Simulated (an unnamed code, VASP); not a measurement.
## Li4F: VASP beside the unnamed code

INCAR

```
PREC     = Accurate       # precision mode
ENCUT    = 910            # plane-wave cutoff, eV
EDIFF    = 1E-7           # SCF threshold, eV
ISMEAR   = 0              # smearing method
SIGMA    = 0.1            # smearing width, eV
LREAL    = False          # projectors in reciprocal space
LASPH    = True           # aspherical terms in the spheres
NELM     = 120            # most SCF steps
ALGO     = Normal         # electronic algorithm
ISIF     = 3              # what is computed and relaxed
LWAVE    = False          # write WAVECAR
LCHARG   = False          # write CHGCAR
GGA      = PE             # functional
IBRION   = 2              # ionic algorithm
NSW      = 90             # ionic steps
EDIFFG   = -0.04          # ionic threshold
GGA_COMPAT= False        
NELMIN   = 4
```

The input KPOINTS:

```
regular mesh
0
Gamma
  6 6 6
```

Contents of POSCAR:

```
Li4F
1.0
   -1.9134330400      1.9134330400      3.6178163400
    1.9134330400     -1.9134330400      3.6178163400
    1.9134330400      1.9134330400     -3.6178163400
Li F
4 1
Direct
    0.2450000000      0.2450000000      0.0000000000
    0.7550000000      0.7550000000      0.0000000000
    0.5000000000      0.0000000000      0.5000000000
    0.0000000000      0.5000000000      0.5000000000
    0.0000000000      0.0000000000      0.0000000000
```

Input for the unnamed code:

```yaml
crystal:
  lattice:
    - [-1.91343304, 1.91343304, 3.61781634]
    - [1.91343304, -1.91343304, 3.61781634]
    - [1.91343304, 1.91343304, -3.61781634]
  atoms:
    - { symbol: Li, position: [0.245, 0.245, 0.0] }
    - { symbol: Li, position: [0.755, 0.755, 0.0] }
    - { symbol: Li, position: [0.5, 0.0, 0.5] }
    - { symbol: Li, position: [0.0, 0.5, 0.5] }
    - { symbol: F, position: [0.0, 0.0, 0.0] }
basis:
  ecutwfc: 420
kpoints:
  mp_grid: { grid: [6, 6, 6] }
hamiltonian:
  xc: pbe
scf:
  occupations: { method: gaussian, width: 0.1 }
  lower_state_search: "off"
output:
  forces: true
  stress: true
  eigenvalues: true
relax:
  adjacent_minimum: "off"
  f_tol: 0.04
  max_steps: 70
  cell: { stress_tol: 0.4 }
```

Change from the starting cell: species swapped into the PbF4 type (I4/mmm, No. 139).

Alike in both runs: task relaxation of cell and atoms; functional PBE; k mesh 6 × 6 × 6; occupations gaussian, width 0.1 eV; no spin polarisation.

|  | VASP | unnamed code |
| --- | --- | --- |
| version | VASP 6.6.1 | unnamed code |
| potentials or method | VASP PAW PBE potentials, release 64 (Li_sv, F_h), cutoff 910 eV | scalar-relativistic, plane waves, PAW |
| valence electrons in the cell | 19 | 19 |

|  | VASP | unnamed code | unnamed code less VASP |
| --- | --- | --- | --- |
| gap on the k mesh at the Fermi level, each at its own relaxed structure (eV) | none | none | - |
| relaxed volume (Å³/atom) | 14.12 | 15.69 | +1.565 |
| relaxed length of the cell vector where the two differ most in proportion (Å) | 5.105 | 5.387 | +0.2823 |

A gap of «none» marks a metal or a gap that the smearing closes. One of these differences is far larger than is usual between the two programs; its cause wasn't traced.

The k mesh is coarse, so the values compare programs but aren't converged. Noted on VASP's run: the cutoff is under 1.25 times that of the potentials, so the pressure is a little rough; the volume moved by over 15 %.

Cost of the runs:

|  | VASP | unnamed code |
| --- | --- | --- |
| wall time | not given | 21 s |
| run on | 1 core | 1 thread |
| processor | Intel Xeon Platinum 8259CL (Skylake/Cascade Lake) | Arm Neoverse V1 |
| launch command | `mpirun -np 1 vasp_std > vasp.out` | `dft run input.yaml --threads 1 --pin off --max-ram 2560MiB --backend cpu --events-out ev --progress --plain --runs-dir out` |

Each time is that of a single run on a host shared with other jobs, which can slow it. The unnamed code's time covers its whole relaxation, of 10 steps. The unnamed code was a development build.
